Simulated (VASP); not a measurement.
Here is a VASP 6.6.1 calculation.

The input POSCAR:

```
BC
1.0
    1.3493360000      2.1839900000     -0.0084630000
   -1.3047600000      2.1582540000     -0.0296600000
    0.0347870000     -0.0361210000      4.3400190000
B C
2 2
Direct
    0.7088420000      0.6469800000      0.9859960000
    0.3525510000      0.3964420000      0.5182650000
    0.6565750000      0.6576940000      0.4268480000
    0.4550520000      0.2304560000      0.8866410000
```

File INCAR.step1:

```
  ALGO = Normal
  EDIFF = 1E-5
  ENCUT = 660
  GGA = PE
  GGA_COMPAT = False
  ISMEAR = -1
  LASPH = True
  LCHARG = False
  LREAL = False
  LWAVE = True
  NBANDS = 15
  NELM = 120
  PREC = Accurate
  SIGMA = 0.1
```

The input INCAR.step2:

```
  ALGO = Normal
  EDIFF = 1E-6
  ENCUT = 660
  GGA_COMPAT = False
  ISIF = 2
  ISMEAR = -1
  ISTART = 1
  LASPH = True
  LCHARG = False
  LMIXTAU = True
  LREAL = False
  LWAVE = False
  METAGGA = R2SCAN
  NBANDS = 15
  NELM = 120
  PREC = Accurate
  SIGMA = 0.1
```

File KPOINTS:

```
Automatic mesh
0
Gamma
  8 8 4
  0 0 0.5
```

Potentials or basis: VASP PAW PBE potentials, release 64 (B, C).

Command:

```bash
$ cat potpaw_PBE.64/B/POTCAR potpaw_PBE.64/C/POTCAR > POTCAR
$ cp INCAR.step1 INCAR
$ mpirun -np 1 vasp_std > vasp.out
$ cp INCAR.step2 INCAR
$ mpirun -np 1 vasp_std > vasp.out
```

**Question.** What does it give for the largest force?

**Answer.** 11.058 eV/Å.

**Question.** What does it give for the band gap on the k mesh?

**Answer.** Zero (bands 7 and 8 overlap by 4.67 eV).

**Question.** What does it give for the pressure?

**Answer.** 63.9 GPa.

Forces in eV/Å, atoms in the order of the input:
```
B     3.807  -1.484   2.012
B    -0.405 -10.341   1.790
C     0.970  10.333  -3.817
C    -4.372   1.492   0.015
```

Caveat: the k points lie up to 0.36 Å⁻¹ apart, too coarse for converged energies and pressures of a metal; the PAW data sets were made with another functional, which shifts forces and pressure a little.

The r2SCAN single point behind this (4 atoms in its input) took 2.2 min on one MPI rank of Intel Xeon (Emerald Rapids). The host was shared, so the time is rough.
